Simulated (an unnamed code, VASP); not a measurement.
## Ge: VASP beside the unnamed code

```xyz
2
Lattice="0.0000 2.8369 2.7234 2.8369 0.0000 2.7234 2.8369 2.8369 0.0000" Properties=species:S:1:pos:R:3 pbc="T T T"
Ge    0.0000    0.0000    0.0000
Ge    1.4184    1.4184    1.3617
```

Change from the starting cell: uniaxial_z strain -4.0%.

Alike in both runs: task single point; functional r2SCAN; k mesh 8 × 8 × 8; occupations fermi-dirac, width 0.02 eV; non-collinear spin, spin-orbit coupling.

|  | VASP | unnamed code |
| --- | --- | --- |
| version | VASP 6.6.1 | unnamed code |
| potentials or method | VASP PAW PBE potentials, release 64 (Ge_d) | plane waves, PAW |
| plane-wave cutoff (eV) | 520 | 500 |
| valence electrons in the cell | 28 | 28 |

VASP gave:

| Property | Result |
| --- | --- |
| pressure (GPa) | 3.2 |
| traceless stress, the component that is largest in VASP (GPa) | 2.15 |

Task: Estimate the unnamed code's values.

Result: Pressure (GPa): 3.2; traceless stress, the component that is largest in VASP (GPa): 2.16.

VASP's potentials were made for PBE, not for r2SCAN. With one functional, cell and mesh, what is left measures potentials, basis and numerics.

How long it took:

|  | VASP | unnamed code |
| --- | --- | --- |
| wall time | not given | 16 s |
| run on | 1 core | 2 threads |
| processor | Intel Xeon 8259CL | AMD EPYC 7R13 (Zen 3) |
| GPUs | none | 1 NVIDIA H100 GPU |
| launch command | `mpirun -np 1 vasp_ncl > vasp.out` | not recorded |

Each run was timed once on a shared host, so it is rough. A run may also have computed things that aren't shown. The unnamed code was a development build. These times show the scale of the cost.
